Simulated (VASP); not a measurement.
Here is a VASP 6.6.1 calculation.

The input INCAR:

```
PREC = Accurate
ENCUT = 520
EDIFF = 1E-6
ISMEAR = 0
SIGMA = 0.1
LREAL = F
LASPH = T
NELM = 150
ALGO = Normal
ISIF = 2
LWAVE = F
LCHARG = T
ISPIN = 2
MAGMOM = 0 0 0 4.28 0
LORBIT = 11
LMAXMIX = 4
GGA = PE
LVHAR = T
NBANDS = 44
KPAR = 2
```

KPOINTS

```
regular mesh
0
Gamma
  8 8 8
```

POSCAR

```
Nb3CrGa
1.0
    4.7496668018      0.0000000000      0.0000000000
    0.0000000000      4.7496668018      0.0000000000
    0.0000000000      0.0000000000      4.7496668018
Nb Cr Ga
3 1 1
Direct
    0.0000000000      0.5000000000      0.5000000000
    0.5000000000      0.0000000000      0.5000000000
    0.5000000000      0.5000000000      0.0000000000
    0.0000000000      0.0000000000      0.0000000000
    0.5000000000      0.5000000000      0.5000000000
```

Potentials or basis: VASP PAW PBE potentials, release 64 (Nb_sv, Cr_pv, Ga_d).

Launch:

```console
$ cat potpaw_PBE.64/Nb_sv/POTCAR potpaw_PBE.64/Cr_pv/POTCAR potpaw_PBE.64/Ga_d/POTCAR > POTCAR
$ mpirun -np 2 vasp_std > vasp.out
```

(1) Predict the site moments.

(2) Estimate the pressure.

(3) Predict the net moment.

Answers

(1) Nb -0.16; Cr +3.66; Ga +0.01 μB.

(2) 0.1 GPa.

(3) 3.54 μB per cell.

Time and hardware: the PBE single point behind this (5 atoms in its input) took 5 min of wall time on 2 MPI ranks of AMD EPYC 7R43 (Zen 3). The host was shared with other jobs.
